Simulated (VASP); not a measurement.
A run of VASP 6.6.1:

INCAR

```
PREC = Accurate
ENCUT = 520
EDIFF = 1E-7
ISMEAR = -1
SIGMA = 0.05
LREAL = F
LASPH = T
NELM = 60
ALGO = Fast
ISIF = 2
LWAVE = F
LCHARG = T
GGA = PS
LELF = T
LVHAR = T
NBANDS = 25
```

Contents of KPOINTS:

```
Automatic mesh
0
Gamma
  10 10 10
```

Contents of POSCAR:

```
Nb2Pd
1.0
    0.0000000000      2.1453865249      6.5379233844
    1.8181406000      0.0000000000      6.5379233844
    1.8181406000      2.1453865249      0.0000000000
Pd Nb
1 2
Direct
   -0.0114580000      0.0117190000     -0.0138710000
    0.6628970000      0.6590140000      0.3463100000
    0.3287080000      0.3456810000      0.6739240000
```

Potentials or basis: VASP PAW PBE potentials, release 64 (Pd, Nb_sv).

Launch:

```console
$ cat potpaw_PBE.64/Pd/POTCAR potpaw_PBE.64/Nb_sv/POTCAR > POTCAR
$ mpirun -np 1 vasp_std > vasp.out
```

Hardware: 1 thread of Intel(R) Xeon(R) 6975P-C (Granite Rapids), on a shared host.

Question: Estimate the wall time of this run.

Answer: Wall time 33 min on 1 thread of Intel(R) Xeon(R) 6975P-C (Granite Rapids), on a shared host, peak memory 0.73 GiB. Counts: scf iterations 41, k points 504.
